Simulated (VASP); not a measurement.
Wanted: the native input for a VASP 6.6.1 run.

* Task: single point
* Functional: PBE
* Potentials or basis: VASP PAW PBE potentials, release 64 (Ga_d, Sb)
* Cutoff: 500 eV
* k mesh: 8 × 8 × 8
* Occupations: fermi-dirac, width 0.02 eV
* Spin: no spin polarisation
* Dipole correction: no
* Further INCAR settings: ALGO = Normal; EDIFF = 1e-06; NBANDS = 16

The structure of GaSb lies in POSCAR:

```
GaSb
1.0
   -0.1160181300      3.0728024101      3.0728024101
    3.0728024101     -0.1160181300      3.0728024101
    3.0728024101      3.0728024101     -0.1160181300
Ga Sb
1 1
Direct
   -0.0025029122     -0.0025029122     -0.0025029122
    0.2525029122      0.2525029122      0.2525029122
```

This cell differs from its parent crystal: epitaxial 111 strain +4.0%.

These files were run (other wordings do the same):

INCAR

```
SYSTEM = GaSb
PREC = Accurate ; ENCUT = 500
EDIFF = 1E-6 ; ISMEAR = -1
SIGMA = 0.02 ; LREAL = .FALSE.
LASPH = .TRUE. ; NELM = 120
ALGO = Normal ; ISIF = 2
LWAVE = .FALSE. ; LCHARG = .FALSE.
GGA = PE ; NBANDS = 16
GGA_COMPAT = .FALSE.
```

KPOINTS

```
regular mesh
0
G
  8 8 8
  0 0 0
```

Potentials or basis: VASP PAW PBE potentials, release 64 (Ga_d, Sb).

Launch:

```bash
$ cat potpaw_PBE.64/Ga_d/POTCAR potpaw_PBE.64/Sb/POTCAR > POTCAR
$ mpirun -np 1 vasp_std > vasp.out
```

Results of the run:

```json
{
 "Pressure": "-0.8 GPa",
 "Largest force": "0.065 eV/Å",
 "Band gap on the k mesh": "zero (band 9 reaches 4.13 eV, above the bottom of band 10 at 4.02 eV)"
}
```

Caveat: the cell differs from its parent crystal (epitaxial 111 strain +4.0%); spin-orbit coupling is left out, which moves the levels of the heavy elements.

Wall time 62 s on 1 thread of Intel Xeon 8259CL (shared host), peak memory 0.21 GiB.
